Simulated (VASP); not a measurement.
A run of VASP 6.6.1 is set up as follows.

Contents of INCAR:

```
PREC = Accurate ; ENCUT = 500
EDIFF = 1E-6 ; ISMEAR = 0
SIGMA = 0.1 ; LREAL = False
LASPH = True ; NELM = 200
ALGO = Normal ; ISIF = 2
LWAVE = False ; LCHARG = True
ISPIN = 2 ; MAGMOM = 0 0 4 4 0 0
LORBIT = 11 ; LMAXMIX = 4
GGA = PE ; LELF = True
LVHAR = True ; NBANDS = 50
GGA_COMPAT = False
```

The input KPOINTS:

```
regular mesh
0
Gamma
  4 4 2
```

POSCAR

```
BaMnGe
1.0
    4.5000000000      0.0000000000      0.0000000000
    0.0000000000      4.5000000000      0.0000000000
    0.0000000000      0.0000000000      7.9200000000
Ba Mn Ge
2 2 2
Direct
    0.5000000000      0.0000000000      0.6680000000
    0.0000000000      0.5000000000      0.3320000000
    0.0000000000      0.0000000000      0.0000000000
    0.5000000000      0.5000000000      0.0000000000
    0.5000000000      0.0000000000      0.1905000000
    0.0000000000      0.5000000000      0.8095000000
```

Potentials or basis: VASP PAW PBE potentials, release 64 (Ba_sv, Mn_pv, Ge_d).

The run is started by

```console
$ cat potpaw_PBE.64/Ba_sv/POTCAR potpaw_PBE.64/Mn_pv/POTCAR potpaw_PBE.64/Ge_d/POTCAR > POTCAR
$ mpirun -np 1 vasp_std > vasp.out
```

**Question.** Predict the site moments.

**Answer.** Ba +0.09; Mn +3.88; Ge -0.07 μB.

**Question.** Estimate the pressure.

**Answer.** 0.2 GPa.

**Question.** Estimate the largest force.

**Answer.** 0.624 eV/Å.

**Question.** Predict the net moment.

**Answer.** 8.74 μB per cell.

Stress tensor (GPa, compression positive):
```
 0.48  0.00  0.00
 0.00  0.48  0.00
 0.00  0.00 -0.42
```

Caveat: the k points lie up to 0.40 Å⁻¹ apart.

The PBE single point behind this (6 atoms in its input) took 3.5 min on one MPI rank of Intel Xeon 8481C. The host was shared, so the time is rough.
